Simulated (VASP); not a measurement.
# Ge4S (F-43m) in VASP: single point with PBE

Aim: the single point of Ge4S with PBE.

All numbers are computed with VASP 6.6.1; they aren't measurements. Logs are shortened: lines on timing, memory, paths and dates and some standing lists are left out, and cuts for length are marked.

## 1. The cell of the first run

It takes space group F-43m (No. 216, cubic). Conventional cell: a = 9.486 Å, b = 9.486 Å, c = 9.486 Å, α = 90.00°, β = 90.00°, γ = 90.00°. Within 3.2 Å of Ge (site symmetry 3m) lie 1 S at 2.45 Å and 3 Ge at 2.70 Å. Within 3.2 Å of S (site symmetry -43m) lie 4 Ge at 2.45 Å.

The cell was generated, and may not be a known phase.

## 2. Single point, PBE

INCAR reads:

```
SYSTEM = Ge4S
ALGO = Normal ; EDIFF = 1E-6
ENCUT = 500 ; GGA = PE
GGA_COMPAT = .False. ; ISIF = 2
ISMEAR = 0 ; LASPH = .True.
LCHARG = .False. ; LREAL = .False.
LWAVE = .False. ; NBANDS = 39
NELM = 120 ; PREC = Accurate
SIGMA = 0.2
```

KPOINTS reads:

```
k-points
0
Gamma
  4 4 4
  0 0 0
```

POSCAR reads:

```
Ge4S
1.0
    0.0000000000      4.7430856530      4.7430856530
    4.7430856530      0.0000000000      4.7430856530
    4.7430856530      4.7430856530      0.0000000000
Ge S
4 1
Direct
    0.6492420889      0.6492420889      0.6492420889
    0.6492420889      0.6492420889      0.0522737334
    0.6492420889      0.0522737334      0.6492420889
    0.0522737334      0.6492420889      0.6492420889
    0.5000000000      0.5000000000      0.5000000000
```

Potentials or basis: VASP PAW PBE potentials, release 64 (Ge_d, S).

Started as:

```sh
> cat potpaw_PBE.64/Ge_d/POTCAR potpaw_PBE.64/S/POTCAR > POTCAR
> mpirun -np 1 vasp_std > vasp.out
```

OUTCAR:

```text
SYSTEM = Ge4S
   EDIFF = 1E-6
   ENCUT = 500
   GGA = PE
   ISIF = 2
   ISMEAR = 0
   LASPH = .True.
   LREAL = .False.
   NELM = 120
   PREC = Accurate

 ion  position               nearest neighbor table
   1  0.649  0.649  0.649-   5 2.45   3 2.70   4 2.70   2 2.70
   2  0.649  0.649  0.052-   5 2.45   3 2.70   4 2.70   1 2.70
   3  0.649  0.052  0.649-   5 2.45   2 2.70   4 2.70   1 2.70
   4  0.052  0.649  0.649-   5 2.45   2 2.70   3 2.70   1 2.70
   5  0.500  0.500  0.500-   2 2.45   3 2.45   4 2.45   1 2.45

  LATTYP: Found a face centered cubic cell.
 ALAT       =     9.4861713060

  Lattice vectors:

 A1 = (   0.0000000000,   4.7430856530,   4.7430856530)
 A2 = (   4.7430856530,   0.0000000000,   4.7430856530)
 A3 = (   4.7430856530,   4.7430856530,   0.0000000000)

Analysis of symmetry for initial positions (statically):
=====================================================================
 Subroutine PRICEL returns:
 Original cell was already a primitive cell.

 Routine SETGRP: Setting up the symmetry group for a
 face centered cubic supercell.

 Subroutine GETGRP returns: Found 24 space group operations
 (whereof 24 operations were pure point group operations)
 out of a pool of 48 trial point group operations.

The static configuration has the point symmetry T_d .

Analysis of symmetry for dynamics (positions and initial velocities):
=====================================================================
 Subroutine PRICEL returns:
 Original cell was already a primitive cell.

 Routine SETGRP: Setting up the symmetry group for a
 face centered cubic supercell.

 Subroutine GETGRP returns: Found 24 space group operations
 (whereof 24 operations were pure point group operations)
 out of a pool of 48 trial point group operations.

The dynamic configuration has the point symmetry T_d .

 Subroutine INISYM returns: Found 24 space group operations
 (whereof 24 operations are pure point group operations),
 and found     1 'primitive' translations

----------------------------------------------------------------------------------------

                                     Primitive cell

  volume of cell :     213.4091

  direct lattice vectors                    reciprocal lattice vectors
     0.000000000  4.743085653  4.743085653    -0.105416608  0.105416608  0.105416608
     4.743085653  0.000000000  4.743085653     0.105416608 -0.105416608  0.105416608
     4.743085653  4.743085653  0.000000000     0.105416608  0.105416608 -0.105416608

  length of vectors
     6.707736058  6.707736058  6.707736058     0.182586921  0.182586921  0.182586921

  position of ions in fractional coordinates (direct lattice)
     0.649242089  0.649242089  0.649242089
     0.649242089  0.649242089  0.052273733
     0.649242089  0.052273733  0.649242089
     0.052273733  0.649242089  0.649242089
     0.500000000  0.500000000  0.500000000

  ion indices of the primitive-cell ions
   primitive index   ion index
                 1           1
                 2           2
                 3           3
                 4           4
                 5           5

----------------------------------------------------------------------------------------

 KPOINTS: k-points

Automatic generation of k-mesh.
 Grid dimensions read from file:
 generate k-points for:    4    4    4

 Generating k-lattice:

  Cartesian coordinates                     Fractional coordinates (reciprocal lattice)
    -0.026354152  0.026354152  0.026354152     0.250000000  0.000000000  0.000000000
     0.026354152 -0.026354152  0.026354152     0.000000000  0.250000000  0.000000000
     0.026354152  0.026354152 -0.026354152     0.000000000  0.000000000  0.250000000

  Length of vectors
     0.045646730  0.045646730  0.045646730

  Shift w.r.t. Gamma in fractional coordinates (k-lattice)
     0.000000000  0.000000000  0.000000000

 Subroutine IBZKPT returns following result:
 ===========================================

 Found      8 irreducible k-points:

 Following reciprocal coordinates:
            Coordinates               Weight
  0.000000  0.000000  0.000000      1.000000
  0.250000  0.000000  0.000000      8.000000
  0.500000  0.000000  0.000000      4.000000
  0.250000  0.250000  0.000000      6.000000
  0.500000  0.250000  0.000000     24.000000
 -0.250000  0.250000  0.000000     12.000000
  0.500000  0.500000  0.000000      3.000000
 -0.250000  0.500000  0.250000      6.000000
   k-points           NKPTS =      8   k-points in BZ     NKDIM =      8   number of bands    NBANDS=     39
   number of dos      NEDOS =    301   number of ions     NIONS =      5
   total plane-waves  NPLWV = 125000
   dimension x,y,z NGX =    50 NGY =   50 NGZ =   50
   dimension x,y,z NGXF=   100 NGYF=  100 NGZF=  100
   ions per type =               4   1
   NGX,Y,Z   is equivalent  to a cutoff of  12.39, 12.39, 12.39 a.u.
   NGXF,Y,Z  is equivalent  to a cutoff of  24.78, 24.78, 24.78 a.u.
 SYSTEM =  Ge4S
   PREC   = accura    normal or accurate (medium, high low for compatibility)
   ISTART =      0    job   : 0-new  1-cont  2-samecut
   ICHARG =      2    charge: 1-file 2-atom 10-const
   ISPIN  =      1    spin polarized calculation?
   LNONCOLLINEAR =      F non collinear calculations
   LSORBIT =      F    spin-orbit coupling
   LASPH  =      T    aspherical Exc in radial PAW
   ENCUT  =  500.0 eV  36.75 Ry    6.06 a.u.  12.23 12.23 12.23*2*pi/ulx,y,z
   NELM   =    120;   NELMIN=  2; NELMDL= -5     # of ELM steps
   EDIFF  = 0.1E-05   stopping-criterion for ELM
   LREAL  =      F    real-space projection
   EDIFFG = 0.1E-04   stopping-criterion for IOM
   NSW    =      0    number of steps for IOM
   IBRION =     -1    ionic relax: 0-MD 1-quasi-New 2-CG
   NFREE  =      0    steps in history (QN), initial steepest desc. (CG)
   ISIF   =      2    stress and relaxation
   ISYM   =      2    0-nonsym 1-usesym 2-fastsym
   POTIM  = 0.5000    time-step for ionic-motion
   TEBEG  =    0.0;   TEEND  =   0.0 temperature during run
   PSTRESS=    0.0 pullay stress
   NELECT =      62.0000    total number of electrons
   NUPDOWN=      -1.0000    fix difference up-down
   EMIN   =  10.00;   EMAX   =-10.00  energy-range for DOS
   EFERMI =   0.00;   METHOD = LEGACY
   ISMEAR =     0;   SIGMA  =   0.20  broadening in eV -4-tet -1-fermi 0-gaus
   EFERMI_NEDOS =   21; number of points for ismear=-14 and -15
   IALGO  =     38    algorithm
   IMIX   =      4    mixing-type and parameters
     AMIX     =   0.40;   BMIX     =  1.00
     AMIX_MAG =   1.60;   BMIX_MAG =  1.00
  volume/ion in A,a.u.               =      42.68       288.03
  Fermi-wavevector in a.u.,A,eV,Ry     =   1.084262  2.048959 15.995351  1.175625
  Thomas-Fermi vector in A             =   2.220348
   LORBIT       =      0    0 simple, 1 ext, 2 COOP (PROOUT), +10 PAW based schemes
   GGA     = PE    functional components
   LHFCALC =     F    Hartree Fock is set to
   AEXX    =    0.0000 exact exchange contribution
   IVDW    =     0    specifies the selected vdW correction
   LEPSILON=     F    determine dielectric tensor
   LRPA    =     F    only Hartree local field effects (RPA)
 non-spin polarized calculation
 Gauss-broadening in eV      SIGMA  =   0.20
  energy-cutoff  :      500.00
  volume of cell :      213.41
 maximum number of plane-waves:      5521
 NGX is ok and might be reduce to    50

 number of electron      62.0000018 magnetization

 Free energy of the ion-electron system (eV)
  ---------------------------------------------------
  ext. energy  EPLUGINS =         0.00000000
  ---------------------------------------------------
  free energy    TOTEN  =       -17.25526007 eV

  energy without entropy =      -17.14503515  energy(sigma->0) =      -17.20014761

 E-fermi :   0.3852     XC(G=0):  -6.6485

 val. band max:        0.3436319240   @ k =  -0.2500   0.5000   0.2500
 cond. band min:       0.4840888788   @ k =  -0.2500   0.2500   0.0000
 fundamental gap:      0.1404569548
 Fermi energy:         0.3852303130

 k-point     1 :       0.0000    0.0000    0.0000
  band No.  band energies     occupation
      1     -24.3400      2.00000
      2     -24.2732      2.00000
      3     -24.2732      2.00000
      4     -24.2732      2.00000
      5     -24.2609      2.00000
      6     -24.2609      2.00000
[... 31 lines left out ...]
     38       4.6521      0.00000
     39       4.6614      0.00000

 k-point     2 :       0.2500    0.0000    0.0000
  band No.  band energies     occupation
      1     -24.3360      2.00000
      2     -24.2730      2.00000
      3     -24.2721      2.00000
      4     -24.2721      2.00000
      5     -24.2602      2.00000
      6     -24.2602      2.00000
[... 31 lines left out ...]
     38       4.6394      0.00000
     39       5.2383      0.00000

 k-point     3 :       0.5000    0.0000    0.0000
  band No.  band energies     occupation
      1     -24.3318      2.00000
      2     -24.2726      2.00000
      3     -24.2711      2.00000
      4     -24.2711      2.00000
      5     -24.2594      2.00000
      6     -24.2594      2.00000
[... 31 lines left out ...]
     38       4.6610      0.00000
     39       5.3224      0.00000

 k-point     4 :       0.2500    0.2500    0.0000
  band No.  band energies     occupation
      1     -24.3346      2.00000
      2     -24.2737      2.00000
      3     -24.2713      2.00000
      4     -24.2713      2.00000
      5     -24.2607      2.00000
      6     -24.2594      2.00000
[... 31 lines left out ...]
     38       4.1038      0.00000
     39       5.5032      0.00000

 k-point     5 :       0.5000    0.2500    0.0000
  band No.  band energies     occupation
      1     -24.3303      2.00000
      2     -24.2733      2.00000
      3     -24.2705      2.00000
      4     -24.2702      2.00000
      5     -24.2600      2.00000
      6     -24.2587      2.00000
[... 31 lines left out ...]
     38       4.5136      0.00000
     39       5.2698      0.00000

 k-point     6 :      -0.2500    0.2500    0.0000
  band No.  band energies     occupation
      1     -24.3318      2.00000
      2     -24.2727      2.00000
      3     -24.2712      2.00000
      4     -24.2709      2.00000
      5     -24.2596      2.00000
      6     -24.2595      2.00000
[... 31 lines left out ...]
     38       4.5579      0.00000
     39       4.8522      0.00000

 k-point     7 :       0.5000    0.5000    0.0000
  band No.  band energies     occupation
      1     -24.3287      2.00000
      2     -24.2745      2.00000
      3     -24.2693      2.00000
      4     -24.2693      2.00000
      5     -24.2604      2.00000
      6     -24.2579      2.00000
[... 31 lines left out ...]
     38       4.0669      0.00000
     39       5.9682      0.00000

 k-point     8 :      -0.2500    0.5000    0.2500
  band No.  band energies     occupation
      1     -24.3287      2.00000
      2     -24.2731      2.00000
      3     -24.2708      2.00000
      4     -24.2693      2.00000
      5     -24.2598      2.00000
      6     -24.2585      2.00000
[... 31 lines left out ...]
     38       5.1461      0.00000
     39       5.1586      0.00000

------------------------ aborting loop because EDIFF is reached ----------------------------------------

  FORCE on cell =-STRESS in cart. coord.  units (eV):
  Direction    XX          YY          ZZ          XY          YZ          ZX
  --------------------------------------------------------------------------------------
  -------------------------------------------------------------------------------------
  Total       -0.2016392     -0.2016392     -0.2016392      0.0000000      0.0000000      0.0000000
  in kB       -1.5138148     -1.5138148     -1.5138148      0.0000000      0.0000000      0.0000000
  external PRESSURE =      -1.5138148 kB  Pullay stress =       0.0000000 kB

 VOLUME and BASIS-vectors are now :
 -----------------------------------------------------------------------------
  energy-cutoff  :      500.00
  volume of cell :      213.41
      direct lattice vectors                 reciprocal lattice vectors
     0.000000000  4.743085653  4.743085653    -0.105416608  0.105416608  0.105416608
     4.743085653  0.000000000  4.743085653     0.105416608 -0.105416608  0.105416608
     4.743085653  4.743085653  0.000000000     0.105416608  0.105416608 -0.105416608

 POSITION                                       TOTAL-FORCE (eV/Angst)
 -----------------------------------------------------------------------------------
      6.15882      6.15882      6.15882        -0.004731     -0.004731     -0.004731
      3.32735      3.32735      6.15882         0.004731      0.004731     -0.004731
      3.32735      6.15882      3.32735         0.004731     -0.004731      0.004731
      6.15882      3.32735      3.32735        -0.004731      0.004731      0.004731
      4.74309      4.74309      4.74309        -0.000000      0.000000     -0.000000
 -----------------------------------------------------------------------------------
    total drift:                               -0.000002     -0.000002     -0.000003

  FREE ENERGIE OF THE ION-ELECTRON SYSTEM (eV)
  ---------------------------------------------------
  free  energy   TOTEN  =       -17.2552600685 eV

  energy  without entropy=      -17.1450351521  energy(sigma->0) =      -17.20014761
```

Run time: 93 s. Hardware: 1 thread of Intel Xeon (Emerald Rapids), shared host; peak memory 0.35 GiB.

What came out:

```
Free energy            : -17.2553 eV
Pressure               : -0.2 GPa
Largest force          : 0.008 eV/Å
Band gap on the k mesh : zero (bands 31 and 32 overlap by 0.10 eV)
```

Forces in eV/Å, atoms in the order of the input:
```
Ge  -0.005 -0.005 -0.005
Ge   0.005  0.005 -0.005
Ge   0.005 -0.005  0.005
Ge  -0.005  0.005  0.005
S    0.000  0.000  0.000
```

The gap in the log of VASP goes by the Fermi energy; the results here count the filled bands.